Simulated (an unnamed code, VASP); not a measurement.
Two plane-wave programs on TaMo2Au2

INCAR

```
ALGO = Fast ; EDIFF = 1E-6
EDIFFG = -0.04 ; ENCUT = 600
GGA = PE ; IBRION = 2
ISIF = 3 ; ISMEAR = 0
LASPH = T ; LCHARG = F
LREAL = F ; LWAVE = F
NELM = 80 ; NSW = 90
PREC = Accurate ; SIGMA = 0.1
```

KPOINTS

```
k-points
0
Gamma
  4 4 4
```

The input POSCAR:

```
TaMo2Au2
1.0
    2.6974415347     -4.4450690353      0.0000000000
    2.6974415347      4.4450690353      0.0000000000
    0.0000000000      0.0000000000      7.3969580575
Ta Mo Au
1 2 2
Direct
    0.0000000000      0.0000000000      0.5000000000
    0.0000000000      0.0000000000      0.1314375124
    0.0000000000      0.0000000000      0.8685624876
    0.0000000000      0.5000000000      0.5000000000
    0.5000000000      0.0000000000      0.5000000000
```

Input for the unnamed code:

```yaml
crystal:
  lattice:
    - [2.6974415347, -4.4450690353, 0.0]
    - [2.6974415347, 4.4450690353, 0.0]
    - [0.0, 0.0, 7.3969580575]
  atoms:
    - { symbol: Ta, position: [0.0, 0.0, 0.5] }
    - { symbol: Mo, position: [0.0, 0.0, 0.1314375124] }
    - { symbol: Mo, position: [0.0, 0.0, 0.8685624876] }
    - { symbol: Au, position: [0.0, 0.5, 0.5] }
    - { symbol: Au, position: [0.5, 0.0, 0.5] }
basis:
  ecutwfc: 420
kpoints:
  mp_grid: { grid: [4, 4, 4] }
hamiltonian:
  xc: pbe
scf:
  occupations: { method: gaussian, width: 0.1 }
  lower_state_search: "off"
output:
  forces: true
  stress: true
  eigenvalues: true
relax:
  adjacent_minimum: "off"
  f_tol: 0.04
  max_steps: 70
  cell: { stress_tol: 0.4 }
```

Alike in both runs: task relaxation of cell and atoms; functional PBE; k mesh 4 × 4 × 4; occupations gaussian, width 0.1 eV; no spin polarisation.

|  | VASP | unnamed code |
| --- | --- | --- |
| version | VASP 6.6.1 | unnamed code |
| potentials or method | VASP PAW PBE potentials, release 64 (Ta_pv, Mo_sv, Au) | scalar-relativistic, plane waves, PAW |
| plane-wave cutoff (eV) | 600 | 420 |
| valence electrons in the cell | 61 | 79 |

```csv
,VASP,unnamed code,unnamed code less VASP
"gap on the k mesh at the Fermi level, each at its own relaxed structure (eV)",none,none,-
relaxed volume (Å³/atom),35.57,35.80,+0.231
relaxed length of the cell vector where the two differ most in proportion (Å),7.476,7.521,+0.0448
```

A gap of «none» marks a metal or a gap that the smearing closes. VASP's potentials hold 61 valence electrons a cell and the unnamed code's 79, so a difference there can come from the potentials and not from the codes.

Spin-orbit coupling is off throughout.

Run times:

|  | unnamed code | VASP |
| --- | --- | --- |
| wall time | 97 s | not given |
| run on | 1 thread | 1 core |
| processor | Arm Neoverse N1 | Intel Xeon Platinum 8259CL (Skylake/Cascade Lake) |
| launch command | `dft run input.yaml --threads 1 --pin off --max-ram 2560MiB --backend cpu --events-out ev --progress --plain --runs-dir out` | `mpirun -np 1 vasp_std > vasp.out` |

Each run was timed once on a shared host, so it is rough. The unnamed code's time covers its whole relaxation, of 5 steps. The unnamed code was a development build. These times show the scale of the cost.
